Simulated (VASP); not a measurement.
# La2O3 (P-3m1) in VASP: single point with PBE

Aim: the single point of La2O3 with PBE.

Everything below comes from runs of VASP 6.6.1. Logs are shortened: lines on timing, memory, paths and dates and some standing lists are left out, and cuts for length are marked.

## (1) The cell of the first run

It takes space group P-3m1 (No. 164, trigonal). Conventional cell: a = 3.941 Å, b = 3.941 Å, c = 6.188 Å, α = 90.00°, β = 90.00°, γ = 120.00°. Within 3.1 Å of La (site symmetry 3m) lie 7 O at 2.37 to 2.74 Å. Within 3.6 Å of O (site symmetry -3m) lie 6 La at 2.74 Å and 6 O at 3.16 Å. Within 3.2 Å of O (site symmetry 3m) lie 4 La at 2.37 to 2.46 Å and 6 O at 2.90 to 3.16 Å.

## (2) Single point, PBE

File INCAR:

```
PREC = Accurate
ENCUT = 600
EDIFF = 1E-6
ISMEAR = 0
SIGMA = 0.02
LREAL = False
LASPH = True
NELM = 200
ALGO = Normal
ISIF = 2
LWAVE = False
LCHARG = False
GGA = PE
NBANDS = 28
GGA_COMPAT = False
LMAXMIX = 6
```

File KPOINTS:

```
regular mesh
0
Gamma
  9 9 4
```

File POSCAR:

```
La2O3
1.0
    3.9405910754      0.0000000000      0.0000000000
   -1.9702955377      3.4126519772      0.0000000000
    0.0000000000      0.0000000000      6.1876267384
La O
2 3
Direct
    0.3333333333      0.6666666667      0.2473650808
    0.6666666667      0.3333333333      0.7526349192
    0.0000000000      0.0000000000      0.0000000000
    0.3333333333      0.6666666667      0.6453149800
    0.6666666667      0.3333333333      0.3546850200
```

Potentials or basis: VASP PAW PBE potentials, release 64 (La, O).

The run is started by

```bash
> cat potpaw_PBE.64/La/POTCAR potpaw_PBE.64/O/POTCAR > POTCAR
> mpirun -np 1 vasp_std > vasp.out
```

OUTCAR:

```text
PREC = Accurate
   ENCUT = 600
   EDIFF = 1E-6
   ISMEAR = 0
   LREAL = False
   LASPH = True
   NELM = 200
   ISIF = 2
   GGA = PE

 ion  position               nearest neighbor table
   1  0.333  0.667  0.247-   5 2.37   5 2.37   5 2.37   4 2.46   3 2.74   3 2.74   3 2.74
   2  0.667  0.333  0.753-   4 2.37   4 2.37   4 2.37   5 2.46   3 2.74   3 2.74   3 2.74
   3  0.000  0.000  0.000-   1 2.74   2 2.74   1 2.74   2 2.74   2 2.74   1 2.74
   4  0.333  0.667  0.645-   2 2.37   2 2.37   2 2.37   1 2.46
   5  0.667  0.333  0.355-   1 2.37   1 2.37   1 2.37   2 2.46

  LATTYP: Found a hexagonal cell.
 ALAT       =     3.9405910754
 C/A-ratio  =     1.5702280749

  Lattice vectors:

 A1 = (   3.9405910754,   0.0000000000,   0.0000000000)
 A2 = (  -1.9702955377,   3.4126519772,   0.0000000000)
 A3 = (   0.0000000000,   0.0000000000,   6.1876267384)

Analysis of symmetry for initial positions (statically):
=====================================================================
 Subroutine PRICEL returns:
 Original cell was already a primitive cell.

 Routine SETGRP: Setting up the symmetry group for a
 hexagonal supercell.

 Subroutine GETGRP returns: Found 12 space group operations
 (whereof 12 operations were pure point group operations)
 out of a pool of 24 trial point group operations.

The static configuration has the point symmetry D_3d.

Analysis of symmetry for dynamics (positions and initial velocities):
=====================================================================
 Subroutine PRICEL returns:
 Original cell was already a primitive cell.

 Routine SETGRP: Setting up the symmetry group for a
 hexagonal supercell.

 Subroutine GETGRP returns: Found 12 space group operations
 (whereof 12 operations were pure point group operations)
 out of a pool of 24 trial point group operations.

The dynamic configuration has the point symmetry D_3d.

 Subroutine INISYM returns: Found 12 space group operations
 (whereof 12 operations are pure point group operations),
 and found     1 'primitive' translations

----------------------------------------------------------------------------------------

                                     Primitive cell

  volume of cell :      83.2104

  direct lattice vectors                    reciprocal lattice vectors
     3.940591075  0.000000000  0.000000000     0.253769036  0.146513621  0.000000000
    -1.970295538  3.412651977  0.000000000     0.000000000  0.293027243  0.000000000
     0.000000000  0.000000000  6.187626738     0.000000000  0.000000000  0.161612851

  length of vectors
     3.940591075  3.940591075  6.187626738     0.293027243  0.293027243  0.161612851

  position of ions in fractional coordinates (direct lattice)
     0.333333333  0.666666667  0.247365081
     0.666666667  0.333333333  0.752634919
     0.000000000  0.000000000  0.000000000
     0.333333333  0.666666667  0.645314980
     0.666666667  0.333333333  0.354685020

  ion indices of the primitive-cell ions
   primitive index   ion index
                 1           1
                 2           2
                 3           3
                 4           4
                 5           5

----------------------------------------------------------------------------------------

 KPOINTS: regular mesh

Automatic generation of k-mesh.
 Grid dimensions read from file:
 generate k-points for:    9    9    4

 Generating k-lattice:

  Cartesian coordinates                     Fractional coordinates (reciprocal lattice)
     0.028196560  0.016279291  0.000000000     0.111111111  0.000000000  0.000000000
     0.000000000  0.032558583  0.000000000     0.000000000  0.111111111  0.000000000
     0.000000000  0.000000000  0.040403213     0.000000000  0.000000000  0.250000000

  Length of vectors
     0.032558583  0.032558583  0.040403213

  Shift w.r.t. Gamma in fractional coordinates (k-lattice)
     0.000000000  0.000000000  0.000000000

 Subroutine IBZKPT returns following result:
 ===========================================

 Found     43 irreducible k-points:

 Following reciprocal coordinates:
            Coordinates               Weight
  0.000000  0.000000  0.000000      1.000000
  0.111111  0.000000  0.000000      6.000000
  0.222222  0.000000  0.000000      6.000000
  0.333333  0.000000  0.000000      6.000000
  0.444444  0.000000  0.000000      6.000000
  0.111111  0.111111  0.000000      6.000000
[... 16 lines left out ...]
  0.222222  0.111111  0.250000     12.000000
 -0.111111  0.333333  0.250000     12.000000
 [... further k-points ...]
   k-points           NKPTS =     43   k-points in BZ     NKDIM =     43   number of bands    NBANDS=     28
   number of dos      NEDOS =    301   number of ions     NIONS =      5
   total plane-waves  NPLWV =  51200
   dimension x,y,z NGX =    32 NGY =   32 NGZ =   50
   dimension x,y,z NGXF=    64 NGYF=   64 NGZF=  100
   ions per type =               2   3
   NGX,Y,Z   is equivalent  to a cutoff of  13.50, 13.50, 13.43 a.u.
   NGXF,Y,Z  is equivalent  to a cutoff of  27.00, 27.00, 26.87 a.u.
 SYSTEM =  unknown system
   PREC   = accura    normal or accurate (medium, high low for compatibility)
   ISTART =      0    job   : 0-new  1-cont  2-samecut
   ICHARG =      2    charge: 1-file 2-atom 10-const
   ISPIN  =      1    spin polarized calculation?
   LNONCOLLINEAR =      F non collinear calculations
   LSORBIT =      F    spin-orbit coupling
   LASPH  =      T    aspherical Exc in radial PAW
   ENCUT  =  600.0 eV  44.10 Ry    6.64 a.u.   7.87  7.87 12.36*2*pi/ulx,y,z
   NELM   =    200;   NELMIN=  2; NELMDL= -5     # of ELM steps
   EDIFF  = 0.1E-05   stopping-criterion for ELM
   LREAL  =      F    real-space projection
   EDIFFG = 0.1E-04   stopping-criterion for IOM
   NSW    =      0    number of steps for IOM
   IBRION =     -1    ionic relax: 0-MD 1-quasi-New 2-CG
   NFREE  =      0    steps in history (QN), initial steepest desc. (CG)
   ISIF   =      2    stress and relaxation
   ISYM   =      2    0-nonsym 1-usesym 2-fastsym
   POTIM  = 0.5000    time-step for ionic-motion
   TEBEG  =    0.0;   TEEND  =   0.0 temperature during run
   PSTRESS=    0.0 pullay stress
   NELECT =      40.0000    total number of electrons
   NUPDOWN=      -1.0000    fix difference up-down
   EMIN   =  10.00;   EMAX   =-10.00  energy-range for DOS
   EFERMI =   0.00;   METHOD = LEGACY
   ISMEAR =     0;   SIGMA  =   0.02  broadening in eV -4-tet -1-fermi 0-gaus
   EFERMI_NEDOS =   21; number of points for ismear=-14 and -15
   IALGO  =     38    algorithm
   IMIX   =      4    mixing-type and parameters
     AMIX     =   0.40;   BMIX     =  1.00
     AMIX_MAG =   1.60;   BMIX_MAG =  1.00
  volume/ion in A,a.u.               =      16.64       112.31
  Fermi-wavevector in a.u.,A,eV,Ry     =   1.282436  2.423452 22.376711  1.644642
  Thomas-Fermi vector in A             =   2.414748
   LORBIT       =      0    0 simple, 1 ext, 2 COOP (PROOUT), +10 PAW based schemes
   GGA     = PE    functional components
   LHFCALC =     F    Hartree Fock is set to
   AEXX    =    0.0000 exact exchange contribution
   IVDW    =     0    specifies the selected vdW correction
   LEPSILON=     F    determine dielectric tensor
   LRPA    =     F    only Hartree local field effects (RPA)
 non-spin polarized calculation
 Gauss-broadening in eV      SIGMA  =   0.02
  energy-cutoff  :      600.00
  volume of cell :       83.21
 maximum number of plane-waves:      2802
   NGX = 15   NGY = 15   NGZ = 25

 number of electron      40.0000000 magnetization

 Free energy of the ion-electron system (eV)
  ---------------------------------------------------
  ext. energy  EPLUGINS =         0.00000000
  ---------------------------------------------------
  free energy    TOTEN  =       -41.83280075 eV

  energy without entropy =      -41.83280075  energy(sigma->0) =      -41.83280075

 E-fermi :   5.9800     XC(G=0): -10.3852

 val. band max:        5.7887983553   @ k =   0.4444   0.0000   0.5000
 cond. band min:       9.6665368601   @ k =   0.3333   0.3333   0.0000
 fundamental gap:      3.8777385048
 Fermi energy:         5.9799836214

 k-point     1 :       0.0000    0.0000    0.0000
  band No.  band energies     occupation
      1     -24.0592      2.00000
      2     -23.8404      2.00000
      3     -11.0753      2.00000
      4      -9.8492      2.00000
      5      -9.3915      2.00000
      6      -7.5225      2.00000
[... 20 lines left out ...]
     27      11.1078      0.00000
     28      11.3008      0.00000

 k-point     2 :       0.1111    0.0000    0.0000
  band No.  band energies     occupation
      1     -24.0392      2.00000
      2     -23.8317      2.00000
      3     -11.0771      2.00000
      4     -10.0777      2.00000
      5      -9.5561      2.00000
      6      -7.5698      2.00000
[... 20 lines left out ...]
     27      11.1915      0.00000
     28      11.3313      0.00000

 k-point     3 :       0.2222    0.0000    0.0000
  band No.  band energies     occupation
      1     -23.9862      2.00000
      2     -23.8112      2.00000
      3     -11.1365      2.00000
      4     -10.5592      2.00000
      5      -9.7563      2.00000
      6      -7.6792      2.00000
[... 20 lines left out ...]
     27      11.2234      0.00000
     28      11.2706      0.00000

 k-point     4 :       0.3333    0.0000    0.0000
  band No.  band energies     occupation
      1     -23.9196      2.00000
      2     -23.7928      2.00000
      3     -11.2872      2.00000
      4     -11.0224      2.00000
      5      -9.7082      2.00000
      6      -7.7923      2.00000
[... 578 lines left out ...]
     27      11.1241      0.00000
     28      11.2788      0.00000

 k-point    23 :       0.2222    0.1111    0.2500
  band No.  band energies     occupation
      1     -23.9220      2.00000
      2     -23.8189      2.00000
      3     -11.2680      2.00000
      4     -10.8588      2.00000
      5      -9.7372      2.00000
      6      -7.7821      2.00000
[... 20 lines left out ...]
     27      11.1903      0.00000
     28      11.2419      0.00000

 k-point    24 :      -0.1111    0.3333    0.2500
  band No.  band energies     occupation
      1     -23.9224      2.00000
      2     -23.8185      2.00000
      3     -11.2667      2.00000
      4     -10.9120      2.00000
      5      -9.5966      2.00000
      6      -7.8287      2.00000
[... 20 lines left out ...]
     27      11.1329      0.00000
     28      11.2157      0.00000

 [... further k-points ...]

------------------------ aborting loop because EDIFF is reached ----------------------------------------

  FORCE on cell =-STRESS in cart. coord.  units (eV):
  Direction    XX          YY          ZZ          XY          YZ          ZX
  --------------------------------------------------------------------------------------
  -------------------------------------------------------------------------------------
  Total       -0.2311005     -0.2311005     -0.1916108     -0.0000000      0.0000000      0.0000000
  in kB       -4.4497331     -4.4497331     -3.6893776     -0.0000000      0.0000000      0.0000000
  external PRESSURE =      -4.1962812 kB  Pullay stress =       0.0000000 kB

 VOLUME and BASIS-vectors are now :
 -----------------------------------------------------------------------------
  energy-cutoff  :      600.00
  volume of cell :       83.21
      direct lattice vectors                 reciprocal lattice vectors
     3.940591075  0.000000000  0.000000000     0.253769036  0.146513621  0.000000000
    -1.970295538  3.412651977  0.000000000     0.000000000  0.293027243  0.000000000
     0.000000000  0.000000000  6.187626738     0.000000000  0.000000000  0.161612851

 POSITION                                       TOTAL-FORCE (eV/Angst)
 -----------------------------------------------------------------------------------
     -0.00000      2.27510      1.53060         0.000000     -0.000000      0.015835
      1.97030      1.13755      4.65702        -0.000000      0.000000     -0.015835
      0.00000      0.00000      0.00000         0.000000      0.000000     -0.000000
     -0.00000      2.27510      3.99297        -0.000000      0.000000      0.004804
      1.97030      1.13755      2.19466         0.000000      0.000000     -0.004804
 -----------------------------------------------------------------------------------
    total drift:                               -0.000000      0.000000      0.000000

  FREE ENERGIE OF THE ION-ELECTRON SYSTEM (eV)
  ---------------------------------------------------
  free  energy   TOTEN  =       -41.8328007465 eV

  energy  without entropy=      -41.8328007465  energy(sigma->0) =      -41.83280075
```

Run time: 2.3 min. Hardware: 1 thread of Intel Xeon (Emerald Rapids), shared host; peak memory 0.3 GiB.

What came out:

- Free energy: -41.8328 eV
- Pressure: -0.4 GPa
- Largest force: 0.016 eV/Å
- Band gap on the k mesh: 3.88 eV (least direct gap 3.98 eV)

Forces in eV/Å, atoms in the order of the input:
```
La   0.000  0.000  0.016
La   0.000  0.000 -0.016
O    0.000  0.000  0.000
O    0.000  0.000  0.005
O    0.000  0.000 -0.005
```

Stress tensor (GPa, compression positive):
```
-0.44  0.00  0.00
 0.00 -0.44  0.00
 0.00  0.00 -0.37
```

Levels at points of the mesh, in eV from the valence-band top:
```csv
k point,band 16,band 17,band 18,band 19,band 20,band 21,band 22,band 23,band 24,band 25
"(0.00, 0.00, 0.00)",-2.06,-1.60,-0.33,-0.33,-0.07,4.27,4.63,4.63,5.08,5.31
"(0.00, 0.00, 0.50)",-1.85,-0.96,-0.74,-0.25,-0.25,4.66,4.74,4.74,4.89,5.33
```

Caveat: spin-orbit coupling is left out, which moves the levels of the heavy elements. A k mesh can miss the band edges.
